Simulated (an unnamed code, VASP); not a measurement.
# Sc in VASP and in the unnamed code

```
Sc
1.0
     0.00000    2.32086    2.32086
     2.32086    0.00000    2.32086
     2.32086    2.32086    0.00000
Sc
1
Direct
  0.00000 0.00000 0.00000
```

Alike in both runs: task relaxation of cell and atoms; functional PBE; k mesh 12 × 12 × 12; occupations fermi-dirac, width 0.1 eV; no spin polarisation.

|  | VASP | unnamed code |
| --- | --- | --- |
| version | VASP 6.6.1 | unnamed code |
| potentials or method | VASP PAW PBE potentials, release 64 (Sc_sv) | plane waves (420 eV) with PAW, scalar-relativistic |
| plane-wave cutoff (eV) | 500 | 420 |
| valence electrons in the cell | 11 | 11 |

The unnamed code gave:

```
relaxed volume (Å³/atom)                                                      : 24.75
relaxed length of the cell vector where the two differ most in proportion (Å) : 3.271
```

Q: Estimate VASP's values.

A: Relaxed volume (Å³/atom): 24.78; relaxed length of the cell vector where the two differ most in proportion (Å): 3.272.

How long it took:

|  | VASP | unnamed code |
| --- | --- | --- |
| wall time | not given | 6.4 s |
| run on | 1 core | 1 thread |
| processor | Intel Xeon 8259CL | Intel Xeon Platinum 8259CL (Skylake/Cascade Lake) |
| launch command | `mpirun -np 1 vasp_std > vasp.out` | `dft run input.yaml --threads 1 --pin off --max-ram 3584MiB --backend cpu --events-out ev --progress --plain --runs-dir out` |

Each run was timed once on a host shared with other jobs, which can slow it. The unnamed code's time covers its whole relaxation, of 3 steps. The unnamed code was a development build.
